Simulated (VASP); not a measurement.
# ZrV3 (Pm-3m) in VASP: a series of runs

ZrV3 is run at these levels: PBE; tasks: single point, relaxation of cell and atoms.

Everything below comes from runs of VASP 6.6.1. Logs are shortened: lines on timing, memory, paths and dates and some standing lists are left out, and cuts for length are marked.

## (1) The cell of the first run

It takes space group Pm-3m (No. 221, cubic). Conventional cell: a = 4.014 Å, b = 4.014 Å, c = 4.014 Å, α = 90.00°, β = 90.00°, γ = 90.00°. Within 3.7 Å of Zr (site symmetry m-3m) lie 12 V at 2.84 Å. Within 3.7 Å of V (site symmetry 4/mmm) lie 4 Zr at 2.84 Å and 8 V at 2.84 Å.

## (2) Single point, PBE

Input file INCAR:

```
SYSTEM = ZrV3
ALGO = Fast ; EDIFF = 1E-6
ENCUT = 520 ; GGA = PE
ISIF = 2 ; ISMEAR = 0
LASPH = .TRUE. ; LCHARG = .FALSE.
LREAL = .FALSE. ; LWAVE = .FALSE.
NBANDS = 34 ; NELM = 100
PREC = Accurate ; SIGMA = 0.1
```

Input file KPOINTS:

```
k-points
0
G
  4 4 4
  0 0 0
```

Input file POSCAR:

```
ZrV3
1.0
    4.0139748743      0.0000000000      0.0000000000
    0.0000000000      4.0139748743      0.0000000000
    0.0000000000      0.0000000000      4.0139748743
Zr V
1 3
Direct
    0.0000000000      0.0000000000      0.0000000000
    0.0000000000      0.5000000000      0.5000000000
    0.5000000000      0.0000000000      0.5000000000
    0.5000000000      0.5000000000      0.0000000000
```

Potentials or basis: VASP PAW PBE potentials, release 64 (Zr_sv, V_sv).

Launch:

```sh
> cat potpaw_PBE.64/Zr_sv/POTCAR potpaw_PBE.64/V_sv/POTCAR > POTCAR
> mpirun -np 1 vasp_std > vasp.out
```

OUTCAR:

```text
SYSTEM = ZrV3
   EDIFF = 1E-6
   ENCUT = 520
   GGA = PE
   ISIF = 2
   ISMEAR = 0
   LASPH = .TRUE.
   LREAL = .FALSE.
   NELM = 100
   PREC = Accurate

 ion  position               nearest neighbor table
   1  0.000  0.000  0.000-   2 2.84   3 2.84   4 2.84   2 2.84   3 2.84   2 2.84   4 2.84   2 2.84
                             3 2.84   4 2.84   3 2.84   4 2.84
   2  0.000  0.500  0.500-   1 2.84   3 2.84   4 2.84   1 2.84   4 2.84   1 2.84   3 2.84   1 2.84
                             3 2.84   4 2.84   4 2.84   3 2.84
   3  0.500  0.000  0.500-   1 2.84   2 2.84   4 2.84   1 2.84   4 2.84   2 2.84   4 2.84   4 2.84
                             1 2.84   2 2.84   1 2.84   2 2.84
   4  0.500  0.500  0.000-   1 2.84   2 2.84   3 2.84   2 2.84   3 2.84   1 2.84   3 2.84   3 2.84
                             1 2.84   2 2.84   2 2.84   1 2.84

  LATTYP: Found a simple cubic cell.
 ALAT       =     4.0139748743

  Lattice vectors:

 A1 = (   4.0139748743,   0.0000000000,   0.0000000000)
 A2 = (   0.0000000000,   4.0139748743,   0.0000000000)
 A3 = (   0.0000000000,   0.0000000000,   4.0139748743)

Analysis of symmetry for initial positions (statically):
=====================================================================
 Subroutine PRICEL returns:
 Original cell was already a primitive cell.

 Routine SETGRP: Setting up the symmetry group for a
 simple cubic supercell.

 Subroutine GETGRP returns: Found 48 space group operations
 (whereof 48 operations were pure point group operations)
 out of a pool of 48 trial point group operations.

The static configuration has the point symmetry O_h .

Analysis of symmetry for dynamics (positions and initial velocities):
=====================================================================
 Subroutine PRICEL returns:
 Original cell was already a primitive cell.

 Routine SETGRP: Setting up the symmetry group for a
 simple cubic supercell.

 Subroutine GETGRP returns: Found 48 space group operations
 (whereof 48 operations were pure point group operations)
 out of a pool of 48 trial point group operations.

The dynamic configuration has the point symmetry O_h .

 Subroutine INISYM returns: Found 48 space group operations
 (whereof 48 operations are pure point group operations),
 and found     1 'primitive' translations

----------------------------------------------------------------------------------------

                                     Primitive cell

  volume of cell :      64.6731

  direct lattice vectors                    reciprocal lattice vectors
     4.013974874  0.000000000  0.000000000     0.249129611  0.000000000  0.000000000
     0.000000000  4.013974874  0.000000000     0.000000000  0.249129611  0.000000000
     0.000000000  0.000000000  4.013974874     0.000000000  0.000000000  0.249129611

  length of vectors
     4.013974874  4.013974874  4.013974874     0.249129611  0.249129611  0.249129611

  position of ions in fractional coordinates (direct lattice)
     0.000000000  0.000000000  0.000000000
     0.000000000  0.500000000  0.500000000
     0.500000000  0.000000000  0.500000000
     0.500000000  0.500000000  0.000000000

  ion indices of the primitive-cell ions
   primitive index   ion index
                 1           1
                 2           2
                 3           3
                 4           4

----------------------------------------------------------------------------------------

 KPOINTS: k-points

Automatic generation of k-mesh.
 Grid dimensions read from file:
 generate k-points for:    4    4    4

 Generating k-lattice:

  Cartesian coordinates                     Fractional coordinates (reciprocal lattice)
     0.062282403  0.000000000  0.000000000     0.250000000  0.000000000  0.000000000
     0.000000000  0.062282403  0.000000000     0.000000000  0.250000000  0.000000000
     0.000000000  0.000000000  0.062282403     0.000000000  0.000000000  0.250000000

  Length of vectors
     0.062282403  0.062282403  0.062282403

  Shift w.r.t. Gamma in fractional coordinates (k-lattice)
     0.000000000  0.000000000  0.000000000

 Subroutine IBZKPT returns following result:
 ===========================================

 Found     10 irreducible k-points:

 Following reciprocal coordinates:
            Coordinates               Weight
  0.000000  0.000000  0.000000      1.000000
  0.250000  0.000000  0.000000      6.000000
  0.500000  0.000000  0.000000      3.000000
  0.250000  0.250000  0.000000     12.000000
  0.500000  0.250000  0.000000     12.000000
  0.500000  0.500000  0.000000      3.000000
  0.250000  0.250000  0.250000      8.000000
  0.500000  0.250000  0.250000     12.000000
  0.500000  0.500000  0.250000      6.000000
  0.500000  0.500000  0.500000      1.000000
   k-points           NKPTS =     10   k-points in BZ     NKDIM =     10   number of bands    NBANDS=     34
   number of dos      NEDOS =    301   number of ions     NIONS =      4
   total plane-waves  NPLWV =  27000
   dimension x,y,z NGX =    30 NGY =   30 NGZ =   30
   dimension x,y,z NGXF=    60 NGYF=   60 NGZF=   60
   ions per type =               1   3
   NGX,Y,Z   is equivalent  to a cutoff of  12.43, 12.43, 12.43 a.u.
   NGXF,Y,Z  is equivalent  to a cutoff of  24.85, 24.85, 24.85 a.u.
 SYSTEM =  ZrV3
   PREC   = accura    normal or accurate (medium, high low for compatibility)
   ISTART =      0    job   : 0-new  1-cont  2-samecut
   ICHARG =      2    charge: 1-file 2-atom 10-const
   ISPIN  =      1    spin polarized calculation?
   LNONCOLLINEAR =      F non collinear calculations
   LSORBIT =      F    spin-orbit coupling
   LASPH  =      T    aspherical Exc in radial PAW
   ENCUT  =  520.0 eV  38.22 Ry    6.18 a.u.   7.46  7.46  7.46*2*pi/ulx,y,z
   NELM   =    100;   NELMIN=  2; NELMDL= -5     # of ELM steps
   EDIFF  = 0.1E-05   stopping-criterion for ELM
   LREAL  =      F    real-space projection
   EDIFFG = 0.1E-04   stopping-criterion for IOM
   NSW    =      0    number of steps for IOM
   IBRION =     -1    ionic relax: 0-MD 1-quasi-New 2-CG
   NFREE  =      0    steps in history (QN), initial steepest desc. (CG)
   ISIF   =      2    stress and relaxation
   ISYM   =      2    0-nonsym 1-usesym 2-fastsym
   POTIM  = 0.5000    time-step for ionic-motion
   TEBEG  =    0.0;   TEEND  =   0.0 temperature during run
   PSTRESS=    0.0 pullay stress
   NELECT =      51.0000    total number of electrons
   NUPDOWN=      -1.0000    fix difference up-down
   EMIN   =  10.00;   EMAX   =-10.00  energy-range for DOS
   EFERMI =   0.00;   METHOD = LEGACY
   ISMEAR =     0;   SIGMA  =   0.10  broadening in eV -4-tet -1-fermi 0-gaus
   EFERMI_NEDOS =   21; number of points for ismear=-14 and -15
   IALGO  =     68    algorithm
   IMIX   =      4    mixing-type and parameters
     AMIX     =   0.40;   BMIX     =  1.00
     AMIX_MAG =   1.60;   BMIX_MAG =  1.00
  volume/ion in A,a.u.               =      16.17       109.11
  Fermi-wavevector in a.u.,A,eV,Ry     =   1.512482  2.858177 31.124716  2.287602
  Thomas-Fermi vector in A             =   2.622400
   LORBIT       =      0    0 simple, 1 ext, 2 COOP (PROOUT), +10 PAW based schemes
   GGA     = PE    functional components
   LHFCALC =     F    Hartree Fock is set to
   AEXX    =    0.0000 exact exchange contribution
   IVDW    =     0    specifies the selected vdW correction
   LEPSILON=     F    determine dielectric tensor
   LRPA    =     F    only Hartree local field effects (RPA)
 non-spin polarized calculation
 RMM-DIIS sequential band-by-band and
 Gauss-broadening in eV      SIGMA  =   0.10
  energy-cutoff  :      520.00
  volume of cell :       64.67
 maximum number of plane-waves:      1763
 NGX is ok and might be reduce to    30

 number of electron      50.9999977 magnetization

 Free energy of the ion-electron system (eV)
  ---------------------------------------------------
  ext. energy  EPLUGINS =         0.00000000
  ---------------------------------------------------
  free energy    TOTEN  =       -33.94309452 eV

  energy without entropy =      -33.88532775  energy(sigma->0) =      -33.91421114

 E-fermi :   9.3914     XC(G=0): -12.1854

 val. band max:        9.3825824521   @ k =   0.5000   0.2500   0.0000
 cond. band min:       9.3963061840   @ k =   0.5000   0.2500   0.2500
 fundamental gap:      0.0137237319
 Fermi energy:         9.3914102906

 k-point     1 :       0.0000    0.0000    0.0000
  band No.  band energies     occupation
      1     -54.7126      2.00000
      2     -54.6235      2.00000
      3     -54.6235      2.00000
      4     -38.5923      2.00000
      5     -28.6858      2.00000
      6     -28.6858      2.00000
[... 26 lines left out ...]
     33      12.5922      0.00000
     34      12.5922      0.00000

 k-point     2 :       0.2500    0.0000    0.0000
  band No.  band energies     occupation
      1     -54.7012      2.00000
      2     -54.6348      2.00000
      3     -54.6234      2.00000
      4     -38.5928      2.00000
      5     -28.6571      2.00000
      6     -28.6571      2.00000
[... 26 lines left out ...]
     33      12.3889      0.00000
     34      12.5433      0.00000

 k-point     3 :       0.5000    0.0000    0.0000
  band No.  band energies     occupation
      1     -54.6826      2.00000
      2     -54.6531      2.00000
      3     -54.6233      2.00000
      4     -38.5934      2.00000
      5     -28.6176      2.00000
      6     -28.6176      2.00000
[... 26 lines left out ...]
     33      11.5809      0.00000
     34      11.5827      0.00000
[... 186 lines left out ...]
 k-point     9 :       0.5000    0.5000    0.2500
  band No.  band energies     occupation
      1     -54.6526      2.00000
      2     -54.6526      2.00000
      3     -54.6526      2.00000
      4     -38.5887      2.00000
      5     -28.7360      2.00000
      6     -28.6551      2.00000
[... 26 lines left out ...]
     33      11.5093      0.00000
     34      12.5519      0.00000

 k-point    10 :       0.5000    0.5000    0.5000
  band No.  band energies     occupation
      1     -54.6525      2.00000
      2     -54.6525      2.00000
      3     -54.6525      2.00000
      4     -38.5860      2.00000
      5     -28.7909      2.00000
      6     -28.6634      2.00000
[... 26 lines left out ...]
     33      11.9044      0.00000
     34      11.9044      0.00000

------------------------ aborting loop because EDIFF is reached ----------------------------------------

  FORCE on cell =-STRESS in cart. coord.  units (eV):
  Direction    XX          YY          ZZ          XY          YZ          ZX
  --------------------------------------------------------------------------------------
  -------------------------------------------------------------------------------------
  Total        0.0601061      0.0601061      0.0601061     -0.0000000     -0.0000000      0.0000000
  in kB        1.4890365      1.4890365      1.4890365     -0.0000000     -0.0000000      0.0000000
  external PRESSURE =       1.4890365 kB  Pullay stress =       0.0000000 kB

 VOLUME and BASIS-vectors are now :
 -----------------------------------------------------------------------------
  energy-cutoff  :      520.00
  volume of cell :       64.67
      direct lattice vectors                 reciprocal lattice vectors
     4.013974874  0.000000000  0.000000000     0.249129611  0.000000000  0.000000000
     0.000000000  4.013974874  0.000000000     0.000000000  0.249129611  0.000000000
     0.000000000  0.000000000  4.013974874     0.000000000  0.000000000  0.249129611

 POSITION                                       TOTAL-FORCE (eV/Angst)
 -----------------------------------------------------------------------------------
      0.00000      0.00000      0.00000         0.000000      0.000000      0.000000
      0.00000      2.00699      2.00699         0.000000      0.000000      0.000000
      2.00699      0.00000      2.00699         0.000000      0.000000      0.000000
      2.00699      2.00699      0.00000         0.000000      0.000000      0.000000
 -----------------------------------------------------------------------------------
    total drift:                                0.000000      0.000000     -0.000000

  FREE ENERGIE OF THE ION-ELECTRON SYSTEM (eV)
  ---------------------------------------------------
  free  energy   TOTEN  =       -33.9430945222 eV

  energy  without entropy=      -33.8853277537  energy(sigma->0) =      -33.91421114
```

It took 28 s on 1 thread of Intel Xeon 6975P-C (Granite Rapids), shared host; peak memory 0.16 GiB.

What came out:

```yaml
Free_energy: -33.9431 eV
Pressure: 0.1 GPa
Band_gap_on_the_k_mesh: zero (an odd number of electrons rules out a gap without spin polarisation)
```

Caveat: the k points lie up to 0.39 Å⁻¹ apart, too coarse for converged energies and pressures of a metal.

## (3) Relaxation of cell and atoms, PBE

This run uses another cell than the first one, of 13.42 Å³/atom.

Input file INCAR:

```
PREC     = Accurate       # precision mode
ENCUT    = 600            # plane-wave cutoff, eV
EDIFF    = 1E-6           # SCF threshold, eV
ISMEAR   = 0              # smearing method
SIGMA    = 0.1            # smearing width, eV
LREAL    = False          # projectors in reciprocal space
LASPH    = True           # aspherical terms in the spheres
NELM     = 80             # most SCF steps
ALGO     = Normal         # electronic algorithm
ISIF     = 3              # what is computed and relaxed
LWAVE    = False          # write WAVECAR
LCHARG   = False          # write CHGCAR
GGA      = PE             # functional
IBRION   = 2              # ionic algorithm
NSW      = 90             # ionic steps
EDIFFG   = -0.04          # ionic threshold
```

Input file KPOINTS:

```
Automatic mesh
0
Gamma
  4 4 4
```

Input file POSCAR:

```
ZrV3
1.0
    3.7727498081      0.0000000000      0.0000000000
    0.0000000000      3.7727498081      0.0000000000
    0.0000000000      0.0000000000      3.7727498081
Zr V
1 3
Direct
    0.0000000000      0.0000000000      0.0000000000
    0.0000000000      0.5000000000      0.5000000000
    0.5000000000      0.0000000000      0.5000000000
    0.5000000000      0.5000000000      0.0000000000
```

Potentials or basis: VASP PAW PBE potentials, release 64 (Zr_sv, V_sv).

Launch:

```sh
> cat potpaw_PBE.64/Zr_sv/POTCAR potpaw_PBE.64/V_sv/POTCAR > POTCAR
> mpirun -np 1 vasp_std > vasp.out
```

Wall time 52 s (1 thread of Intel Xeon 6975P-C (Granite Rapids), shared host); peak memory 0.17 GiB.

It converged, with:

| Item | Value |
| --- | --- |
| Free energy | -33.9384 eV |
| Relaxed volume | 16.20 Å³/atom |
| Relaxed cell | a = 4.017 Å, b = 4.017 Å, c = 4.017 Å, α = 90.00°, β = 90.00°, γ = 90.00° |
| Space group after relaxing (to 0.1 Å) | Pm-3m (No. 221) |
| Energy gained by relaxing | 265.9 meV/atom |
| Ionic steps | 4 |
| Pressure after relaxing | -0.1 GPa |
| Band gap on the k mesh | zero (an odd number of electrons rules out a gap without spin polarisation) |

The path:
```csv
step,energy change (eV),largest force (eV/Å),pressure (GPa),volume (Å³)
1,0.0000,0.0000,35.69,53.70
2,0.0945,0.0000,-19.74,80.45
3,-1.0624,0.0000,-0.89,65.17
4,-1.0636,0.0000,-0.14,64.81
```

Final structure:
```cif
data_structure
_symmetry_space_group_name_H-M 'P 1'
_symmetry_Int_Tables_number 1
_cell_length_a 4.0168
_cell_length_b 4.0168
_cell_length_c 4.0168
_cell_angle_alpha 90.000
_cell_angle_beta 90.000
_cell_angle_gamma 90.000
_cell_volume 64.81
loop_
_atom_site_label
_atom_site_type_symbol
_atom_site_fract_x
_atom_site_fract_y
_atom_site_fract_z
_atom_site_occupancy
Zr1 Zr 0.00000 0.00000 0.00000 1
V1 V 0.00000 0.50000 0.50000 1
V2 V 0.50000 0.00000 0.50000 1
V3 V 0.50000 0.50000 0.00000 1
```

Levels at points of the mesh, in eV from the Fermi level:
| k point | band 23 | band 24 | band 25 | band 26 | band 27 | band 28 |
| --- | --- | --- | --- | --- | --- | --- |
| (0.00, 0.00, 0.00) | -2.42 | 0.24 | 0.24 | 0.24 | 1.76 | 1.76 |
| (0.50, 0.00, 0.00) | -0.99 | -0.99 | -0.70 | -0.70 | 0.46 | 0.75 |
| (0.50, 0.50, 0.00) | -0.94 | -0.64 | -0.64 | -0.53 | -0.52 | -0.49 |
| (0.50, 0.50, 0.50) | -0.04 | 0.19 | 0.19 | 0.19 | 0.24 | 0.34 |

Caveat: the k points lie up to 0.39 Å⁻¹ apart in the final cell, too coarse for converged energies and pressures of a metal; the volume moved by over 15 % at a fixed basis, so the end points are rough.
